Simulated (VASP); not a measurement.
# Li (Im-3m) in VASP: single point with LDA

Aim: the single point of Li with LDA.

Everything below comes from runs of VASP 6.6.1. Logs are shortened: lines on timing, memory, paths and dates and some standing lists are left out, and cuts for length are marked.

**1. The cell of the first run**

Symmetry: Im-3m, No. 229, cubic system. Conventional cell: a = 2.577 Å, b = 2.577 Å, c = 2.577 Å, α = 90.00°, β = 90.00°, γ = 90.00°. Within 3.0 Å of Li (site symmetry m-3m) lie 14 Li at 2.23 to 2.58 Å.

**2. Single point, LDA (8.56 Å³/atom)**

INCAR

```
SYSTEM = Li
  ALGO = Normal
  EDIFF = 1E-6
  ENCUT = 750
  GGA_COMPAT = .False.
  ISIF = 2
  ISMEAR = -1
  LASPH = .True.
  LCHARG = .False.
  LREAL = .False.
  LWAVE = .False.
  NBANDS = 8
  NELM = 120
  PREC = Accurate
  SIGMA = 0.08
```

KPOINTS

```
k-points
0
Gamma
  16 16 16
  0 0 0
```

POSCAR

```
Li
1.0
   -1.2886537244      1.2886537244      1.2886537244
    1.2886537244     -1.2886537244      1.2886537244
    1.2886537244      1.2886537244     -1.2886537244
Li
1
Direct
    0.0000000000      0.0000000000      0.0000000000
```

Potentials or basis: VASP PAW LDA potentials, release 64 (Li_sv).

Run with:

```bash
> cat potpaw_LDA.64/Li_sv/POTCAR > POTCAR
> mpirun -np 1 vasp_std > vasp.out
```

OUTCAR:

```text
SYSTEM = Li
   EDIFF = 1E-6
   ENCUT = 750
   ISIF = 2
   ISMEAR = -1
   LASPH = .True.
   LREAL = .False.
   NELM = 120
   PREC = Accurate

 ion  position               nearest neighbor table
   1  0.000  0.000  0.000-

  LATTYP: Found a body centered cubic cell.
 ALAT       =     2.5773074488

  Lattice vectors:

 A1 = (  -1.2886537244,   1.2886537244,   1.2886537244)
 A2 = (   1.2886537244,  -1.2886537244,   1.2886537244)
 A3 = (   1.2886537244,   1.2886537244,  -1.2886537244)

Analysis of symmetry for initial positions (statically):
=====================================================================
 Subroutine PRICEL returns:
 Original cell was already a primitive cell.

 Routine SETGRP: Setting up the symmetry group for a
 body centered cubic supercell.

 Subroutine GETGRP returns: Found 48 space group operations
 (whereof 48 operations were pure point group operations)
 out of a pool of 48 trial point group operations.

The static configuration has the point symmetry O_h .

Analysis of symmetry for dynamics (positions and initial velocities):
=====================================================================
 Subroutine PRICEL returns:
 Original cell was already a primitive cell.

 Routine SETGRP: Setting up the symmetry group for a
 body centered cubic supercell.

 Subroutine GETGRP returns: Found 48 space group operations
 (whereof 48 operations were pure point group operations)
 out of a pool of 48 trial point group operations.

The dynamic configuration has the point symmetry O_h .

 Subroutine INISYM returns: Found 48 space group operations
 (whereof 48 operations are pure point group operations),
 and found     1 'primitive' translations

----------------------------------------------------------------------------------------

                                     Primitive cell

  volume of cell :       8.5599

  direct lattice vectors                    reciprocal lattice vectors
    -1.288653724  1.288653724  1.288653724     0.000000000  0.388001827  0.388001827
     1.288653724 -1.288653724  1.288653724     0.388001827  0.000000000  0.388001827
     1.288653724  1.288653724 -1.288653724     0.388001827  0.388001827  0.000000000

  length of vectors
     2.232013724  2.232013724  2.232013724     0.548717447  0.548717447  0.548717447

  position of ions in fractional coordinates (direct lattice)
     0.000000000  0.000000000  0.000000000

  ion indices of the primitive-cell ions
   primitive index   ion index
                 1           1

----------------------------------------------------------------------------------------

 KPOINTS: k-points

Automatic generation of k-mesh.
 Grid dimensions read from file:
 generate k-points for:   16   16   16

 Generating k-lattice:

  Cartesian coordinates                     Fractional coordinates (reciprocal lattice)
     0.000000000  0.024250114  0.024250114     0.062500000  0.000000000  0.000000000
     0.024250114  0.000000000  0.024250114     0.000000000  0.062500000  0.000000000
     0.024250114  0.024250114  0.000000000     0.000000000  0.000000000  0.062500000

  Length of vectors
     0.034294840  0.034294840  0.034294840

  Shift w.r.t. Gamma in fractional coordinates (k-lattice)
     0.000000000  0.000000000  0.000000000

 Subroutine IBZKPT returns following result:
 ===========================================

 Found    145 irreducible k-points:

 Following reciprocal coordinates:
            Coordinates               Weight
  0.000000  0.000000  0.000000      1.000000
  0.062500  0.000000  0.000000     12.000000
  0.125000  0.000000  0.000000     12.000000
  0.187500  0.000000  0.000000     12.000000
  0.250000  0.000000  0.000000     12.000000
  0.312500  0.000000  0.000000     12.000000
[... 16 lines left out ...]
  0.187500  0.187500  0.000000     24.000000
  0.250000  0.187500  0.000000     48.000000
 [... further k-points ...]
   k-points           NKPTS =    145   k-points in BZ     NKDIM =    145   number of bands    NBANDS=      8
   number of dos      NEDOS =    301   number of ions     NIONS =      1
   total plane-waves  NPLWV =   8000
   dimension x,y,z NGX =    20 NGY =   20 NGZ =   20
   dimension x,y,z NGXF=    40 NGYF=   40 NGZF=   40
   ions per type =               1
   NGX,Y,Z   is equivalent  to a cutoff of  14.90, 14.90, 14.90 a.u.
   NGXF,Y,Z  is equivalent  to a cutoff of  29.79, 29.79, 29.79 a.u.
 SYSTEM =  Li
   PREC   = accura    normal or accurate (medium, high low for compatibility)
   ISTART =      0    job   : 0-new  1-cont  2-samecut
   ICHARG =      2    charge: 1-file 2-atom 10-const
   ISPIN  =      1    spin polarized calculation?
   LNONCOLLINEAR =      F non collinear calculations
   LSORBIT =      F    spin-orbit coupling
   LASPH  =      T    aspherical Exc in radial PAW
   ENCUT  =  750.0 eV  55.12 Ry    7.42 a.u.   4.98  4.98  4.98*2*pi/ulx,y,z
   NELM   =    120;   NELMIN=  2; NELMDL= -5     # of ELM steps
   EDIFF  = 0.1E-05   stopping-criterion for ELM
   LREAL  =      F    real-space projection
   EDIFFG = 0.1E-04   stopping-criterion for IOM
   NSW    =      0    number of steps for IOM
   IBRION =     -1    ionic relax: 0-MD 1-quasi-New 2-CG
   NFREE  =      0    steps in history (QN), initial steepest desc. (CG)
   ISIF   =      2    stress and relaxation
   ISYM   =      2    0-nonsym 1-usesym 2-fastsym
   POTIM  = 0.5000    time-step for ionic-motion
   TEBEG  =    0.0;   TEEND  =   0.0 temperature during run
   PSTRESS=    0.0 pullay stress
   NELECT =       3.0000    total number of electrons
   NUPDOWN=      -1.0000    fix difference up-down
   EMIN   =  10.00;   EMAX   =-10.00  energy-range for DOS
   EFERMI =   0.00;   METHOD = LEGACY
   ISMEAR =    -1;   SIGMA  =   0.08  broadening in eV -4-tet -1-fermi 0-gaus
   EFERMI_NEDOS =   21; number of points for ismear=-14 and -15
   IALGO  =     38    algorithm
   IMIX   =      4    mixing-type and parameters
     AMIX     =   0.40;   BMIX     =  1.00
     AMIX_MAG =   1.60;   BMIX_MAG =  1.00
  volume/ion in A,a.u.               =       8.56        57.77
  Fermi-wavevector in a.u.,A,eV,Ry     =   1.154230  2.181178 18.126319  1.332247
  Thomas-Fermi vector in A             =   2.290868
   LORBIT       =      0    0 simple, 1 ext, 2 COOP (PROOUT), +10 PAW based schemes
   GGA     = CA    functional components
   LHFCALC =     F    Hartree Fock is set to
   AEXX    =    0.0000 exact exchange contribution
   IVDW    =     0    specifies the selected vdW correction
   LEPSILON=     F    determine dielectric tensor
   LRPA    =     F    only Hartree local field effects (RPA)
 non-spin polarized calculation
  energy-cutoff  :      750.00
  volume of cell :        8.56
 maximum number of plane-waves:       420
   NGX =  9   NGY =  9   NGZ =  9

 number of electron       2.9999999 magnetization

 Free energy of the ion-electron system (eV)
  ---------------------------------------------------
  ext. energy  EPLUGINS =         0.00000000
  ---------------------------------------------------
  free energy    TOTEN  =        -1.22193926 eV

  energy without entropy =       -1.21144287  energy(sigma->0) =       -1.21669106

 E-fermi :   4.1646     XC(G=0):  -9.7221

 val. band max:        4.1454826190   @ k =  -0.3750   0.3750   0.1875
 cond. band min:       4.1802576036   @ k =   0.5000   0.5000   0.0625
 fundamental gap:      0.0347749846
 Fermi energy:         4.1645792663

 k-point     1 :       0.0000    0.0000    0.0000
  band No.  band energies     occupation
      1     -40.6760      2.00000
      2       0.3503      2.00000
      3      30.5097      0.00000
      4      30.5097      0.00000
      5      30.5097      0.00000
      6      37.9205      0.00000
      7      37.9205      0.00000
      8      37.9205      0.00000

 k-point     2 :       0.0625    0.0000    0.0000
  band No.  band energies     occupation
      1     -40.6603      2.00000
      2       0.4177      2.00000
      3      29.5612      0.00000
      4      29.7383      0.00000
      5      30.2262      0.00000
      6      35.8479      0.00000
      7      36.1386      0.00000
      8      38.1839      0.00000

 k-point     3 :       0.1250    0.0000    0.0000
  band No.  band energies     occupation
      1     -40.6155      2.00000
      2       0.6233      2.00000
      3      26.7928      0.00000
      4      28.1780      0.00000
      5      29.4360      0.00000
      6      33.9334      0.00000
      7      34.3904      0.00000
      8      37.5927      0.00000

 k-point     4 :       0.1875    0.0000    0.0000
  band No.  band energies     occupation
      1     -40.5482      2.00000
      2       0.9807      2.00000
      3      23.3003      0.00000
      4      26.5699      0.00000
      5      28.3573      0.00000
      6      32.0199      0.00000
      7      34.1017      0.00000
      8      37.8179      0.00000

 k-point     5 :       0.2500    0.0000    0.0000
  band No.  band energies     occupation
      1     -40.4685      2.00000
      2       1.5003      2.00000
      3      19.8934      0.00000
      4      25.1597      0.00000
      5      27.2528      0.00000
      6      30.4437      0.00000
      7      34.3567      0.00000
      8      38.6582      0.00000

 k-point     6 :       0.3125    0.0000    0.0000
  band No.  band energies     occupation
      1     -40.3885      2.00000
      2       2.1750      2.00000
      3      16.8467      0.00000
      4      24.0283      0.00000
      5      26.2950      0.00000
      6      29.2143      0.00000
      7      34.9249      0.00000
      8      39.9562      0.00000

 k-point     7 :       0.3750    0.0000    0.0000
  band No.  band energies     occupation
      1     -40.3204      2.00000
      2       2.9567      2.00000
      3      14.3177      0.00000
      4      23.2073      0.00000
      5      25.5717      0.00000
      6      28.3349      0.00000
      7      35.6393      0.00000
      8      41.5889      0.00000

 k-point     8 :       0.4375    0.0000    0.0000
  band No.  band energies     occupation
      1     -40.2748      2.00000
      2       3.6820      1.99521
      3      12.5256      0.00000
      4      22.7107      0.00000
      5      25.1252      0.00000
      6      27.8069      0.00000
      7      36.2724      0.00000
      8      43.3336      0.00000

 k-point     9 :       0.5000    0.0000    0.0000
  band No.  band energies     occupation
      1     -40.2587      2.00000
      2       4.0063      1.75703
      3      11.8439      0.00000
      4      22.5445      0.00000
      5      24.9746      0.00000
      6      27.6309      0.00000
      7      36.5361      0.00000
      8      44.3236      0.00000

 k-point    10 :       0.0625    0.0625    0.0000
  band No.  band energies     occupation
      1     -40.6300      2.00000
      2       0.5540      2.00000
      3      28.1345      0.00000
      4      28.2498      0.00000
      5      29.3759      0.00000
      6      34.5246      0.00000
      7      34.9783      0.00000
      8      37.7216      0.00000
[... 78 lines left out ...]
 k-point    18 :       0.1875    0.1250    0.0000
  band No.  band energies     occupation
      1     -40.4381      2.00000
      2       1.7530      2.00000
      3      19.4241      0.00000
      4      22.9332      0.00000
      5      25.6663      0.00000
      6      33.6240      0.00000
      7      34.5232      0.00000
      8      39.3014      0.00000

 k-point    19 :       0.2500    0.1250    0.0000
  band No.  band energies     occupation
      1     -40.3642      2.00000
      2       2.4717      2.00000
      3      16.4589      0.00000
      4      21.7995      0.00000
      5      24.7390      0.00000
      6      33.6307      0.00000
      7      34.4889      0.00000
      8      40.7788      0.00000

 k-point    20 :       0.3125    0.1250    0.0000
  band No.  band energies     occupation
      1     -40.3014      2.00000
      2       3.3232      1.99995
      3      13.9149      0.00000
      4      20.9985      0.00000
      5      24.0456      0.00000
      6      33.1658      0.00000
      7      35.2293      0.00000
      8      42.2859      0.00000

 k-point    21 :       0.3750    0.1250    0.0000
  band No.  band energies     occupation
      1     -40.2594      2.00000
      2       4.1454      1.11955
      3      12.0500      0.00000
      4      20.5178      0.00000
      5      23.6182      0.00000
      6      32.8023      0.00000
      7      36.0849      0.00000
      8      43.4765      0.00000

 k-point    22 :       0.4375    0.1250    0.0000
  band No.  band energies     occupation
      1     -40.2446      2.00000
      2       4.5305      0.02042
      3      11.3136      0.00000
      4      20.3576      0.00000
      5      23.4740      0.00000
      6      32.6735      0.00000
      7      36.4912      0.00000
      8      43.8701      0.00000

 k-point    23 :       0.1875    0.1875    0.0000
  band No.  band energies     occupation
      1     -40.3704      2.00000
      2       2.4180      2.00000
      3      16.9920      0.00000
      4      21.0524      0.00000
      5      24.8866      0.00000
      6      33.7319      0.00000
      7      35.8433      0.00000
      8      40.3814      0.00000

 k-point    24 :       0.2500    0.1875    0.0000
  band No.  band energies     occupation
      1     -40.3078      2.00000
      2       3.2720      1.99997
      3      14.4659      0.00000
      4      19.8353      0.00000
      5      24.2844      0.00000
      6      34.1878      0.00000
      7      36.3619      0.00000
      8      42.0021      0.00000

 [... further k-points ...]

------------------------ aborting loop because EDIFF is reached ----------------------------------------

  FORCE on cell =-STRESS in cart. coord.  units (eV):
  Direction    XX          YY          ZZ          XY          YZ          ZX
  --------------------------------------------------------------------------------------
  -------------------------------------------------------------------------------------
  Total        2.4441649      2.4441649      2.4441649     -0.0000000     -0.0000000     -0.0000000
  in kB      457.4802912    457.4802912    457.4802912     -0.0000000     -0.0000000     -0.0000000
  external PRESSURE =     457.4802912 kB  Pullay stress =       0.0000000 kB

 VOLUME and BASIS-vectors are now :
 -----------------------------------------------------------------------------
  energy-cutoff  :      750.00
  volume of cell :        8.56
      direct lattice vectors                 reciprocal lattice vectors
    -1.288653724  1.288653724  1.288653724     0.000000000  0.388001827  0.388001827
     1.288653724 -1.288653724  1.288653724     0.388001827  0.000000000  0.388001827
     1.288653724  1.288653724 -1.288653724     0.388001827  0.388001827  0.000000000

 POSITION                                       TOTAL-FORCE (eV/Angst)
 -----------------------------------------------------------------------------------
      0.00000      0.00000      0.00000        -0.000000      0.000000     -0.000000
 -----------------------------------------------------------------------------------
    total drift:                                0.000000     -0.000000      0.000000

  FREE ENERGIE OF THE ION-ELECTRON SYSTEM (eV)
  ---------------------------------------------------
  free  energy   TOTEN  =        -1.2219392577 eV

  energy  without entropy=       -1.2114428697  energy(sigma->0) =       -1.21669106
```

Wall time 12 s (1 thread of Intel Xeon (Emerald Rapids), shared host); peak memory 0.12 GiB.

What came out:

```yaml
Free_energy: -1.2219 eV
Pressure: 45.7 GPa
Band_gap_on_the_k_mesh: zero (an odd number of electrons rules out a gap without spin polarisation)
```

Levels at points of the mesh, in eV from the Fermi level:
| k point | band 1 | band 2 | band 3 | band 4 |
| --- | --- | --- | --- | --- |
| (0.00, 0.00, 0.00) | -44.84 | -3.81 | 26.35 | 26.35 |
| (0.50, 0.00, 0.00) | -44.42 | -0.16 | 7.68 | 18.38 |
| (0.50, 0.50, 0.50) | -44.20 | 9.46 | 9.46 | 9.46 |

Caveat: the cell stands under pressure.

The gap in the log of VASP goes by the Fermi energy; the results here count the filled bands.